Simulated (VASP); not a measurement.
Here is a VASP 6.6.1 calculation.

The input INCAR:

```
SYSTEM = Ga3Sb
PREC = Accurate
ENCUT = 520
EDIFF = 1E-7
ISMEAR = 0
SIGMA = 0.1
LREAL = .False.
LASPH = .True.
NELM = 60
ALGO = Fast
ISIF = 2
LWAVE = .False.
LCHARG = .True.
GGA = PS
LELF = .True.
LVHAR = .True.
NBANDS = 30
```

KPOINTS

```
Automatic mesh
0
Gamma
  8 8 8
  0.5 0.5 0.5
```

The input POSCAR:

```
Ga3Sb
1.0
   -2.1587990000      2.1587990000      4.7604840000
    2.1587990000     -2.1587990000      4.7604840000
    2.1587990000      2.1587990000     -4.7604840000
Ga Sb
3 1
Direct
    0.7500000000      0.2500000000      0.5000000000
    0.2500000000      0.7500000000      0.5000000000
    0.5000000000      0.5000000000      0.0000000000
    0.0000000000      0.0000000000      0.0000000000
```

Potentials or basis: VASP PAW PBE potentials, release 64 (Ga_d, Sb).

The run is started by

```bash
$ cat potpaw_PBE.64/Ga_d/POTCAR potpaw_PBE.64/Sb/POTCAR > POTCAR
$ mpirun -np 1 vasp_std > vasp.out
```

**Question.** What does it give for the band gap on the k mesh?

**Answer.** Zero (bands 22 and 23 overlap by 3.76 eV).

**Question.** Estimate the pressure.

**Answer.** -3.4 GPa.

Stress tensor (GPa, compression positive):
```
-3.60  0.00  0.00
 0.00 -3.60  0.00
 0.00  0.00 -3.10
```

Caveat: the cell stands under tension; the PAW data sets were made with another functional, which shifts forces and pressure a little; spin-orbit coupling is left out, which moves the levels of the heavy elements.

The PBEsol single point behind this (4 atoms in its input) took 6.9 min on one MPI rank of Intel Xeon Platinum 8259CL (Skylake/Cascade Lake). The host was shared with other jobs.
